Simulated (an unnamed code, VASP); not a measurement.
One calculation of PtCS2, two programs

Contents of INCAR:

```
SYSTEM = PtCS2
ALGO     = Normal         ! electronic algorithm
DIPOL    = 0.5 0.5 0.315
EDIFF    = 1E-6           ! SCF threshold, eV
ENCUT    = 520            ! plane-wave cutoff, eV
GGA      = PE             ! functional
GGA_COMPAT= .False.      
IDIPOL   = 3            
ISIF     = 2              ! what is computed and relaxed
ISMEAR   = 0              ! smearing method
ISPIN    = 2              ! spin polarisation
IVDW     = 12             ! dispersion correction
LASPH    = .True.         ! aspherical terms in the spheres
LCHARG   = .False.        ! write CHGCAR
LDIPOL   = .True.       
LMAXMIX  = 4              ! l up to which the mixer works
LORBIT   = 11             ! projections on sites
LREAL    = .False.        ! projectors in reciprocal space
LWAVE    = .False.        ! write WAVECAR
MAGMOM   = 0 0 0 2        ! initial moments
NBANDS   = 25             ! bands
NELM     = 200            ! most SCF steps
NELMDL   = -8           
PREC     = Accurate       ! precision mode
SIGMA    = 0.05           ! smearing width, eV
```

The input KPOINTS:

```
k-points
0
Gamma
  9 9 1
  0 0 0
```

The input POSCAR:

```
PtCS2
1.0
    3.5413052833      0.0000000000      0.0000000000
   -1.7706526417      3.0668603379      0.0000000000
    0.0000000000      0.0000000000     19.4838778560
Pt S C
1 2 1
Direct
    0.0000000000      0.0000000000      0.2690398168
    0.3333333333      0.6666666667      0.3327816928
    0.6666666667      0.3333333333      0.2052979407
    1.2222222222     -0.2222222222      0.4544207227
```

Input for the unnamed code:

```yaml
crystal:
  lattice:
    - [3.5413052833, 0.0, 0.0]
    - [-1.7706526417, 3.0668603379, 0.0]
    - [0.0, 0.0, 19.483877856]
  atoms:
    - { symbol: Pt, position: [0.0, 0.0, 0.2690398168] }
    - { symbol: S, position: [0.3333333333, 0.6666666667, 0.3327816928] }
    - { symbol: S, position: [0.6666666667, 0.3333333333, 0.2052979407] }
    - { symbol: C, position: [1.2222222222, -0.2222222222, 0.4544207227], spin: 2.0 }
basis:
  ecutwfc: 420
kpoints:
  mp_grid: { grid: [9, 9, 1] }
hamiltonian:
  xc: pbe
  pseudopotentials: { kind: paw, paw: { folder: soft_1 } }
  dispersion: d3bj
scf:
  occupations: { method: gaussian, width: 0.05 }
output:
  forces: true
  eigenvalues: true
  populations: true
magnetization:
  spin_polarized: true
efield:
  axis: 3
  dipole_correction: true
  ramp_width: 0.04
```

Alike in both runs: task single point; functional PBE; dispersion D3(BJ); k mesh 9 × 9 × 1; occupations gaussian, width 0.05 eV; collinear spin.

|  | VASP | unnamed code |
| --- | --- | --- |
| version | VASP 6.6.1 | unnamed code |
| potentials or method | VASP PAW PBE potentials, release 64 (Pt, S, C) | scalar-relativistic, plane waves, PAW |
| plane-wave cutoff (eV) | 520 | 420 |
| valence electrons in the cell | 26 | 34 |

|  | VASP | unnamed code | unnamed code less VASP |
| --- | --- | --- | --- |
| gap on the k mesh at the Fermi level (eV) | none | none | - |
| rms of the force components (eV/Å) | 0.575 | 0.583 | +0.0083 |
| net moment per atom (μB) | 0.50 | 0.50 | 0.000 |
| size of the moment on the site where the two differ most (μB) | 0.87 | 1.29 | +0.423 |

Site moments also hang on the region over which each program counts them. Atom by atom the forces differ by 0.015 eV/Å (rms over components). A gap of «none» marks a metal or a gap that the smearing closes. VASP's potentials hold 26 valence electrons a cell and the unnamed code's 34, so a difference there can come from the potentials and not from the codes. The unnamed code's warnings: stability check not made.

Neither program's run includes spin-orbit coupling.

Time and hardware:

|  | unnamed code | VASP |
| --- | --- | --- |
| wall time | 41 s | not given |
| run on | 1 thread | 1 core |
| processor | Arm Neoverse V2 | Intel Xeon 8259CL |
| launch command | `dft run input.yaml --threads 1 --pin off --max-ram 3072MiB --backend cpu --events-out ev --progress --plain --runs-dir out` | `mpirun -np 1 vasp_std > vasp.out` |

Each time is that of a single run on a host shared with other jobs, which can slow it. A run may also have computed things that aren't shown. The unnamed code was a development build.
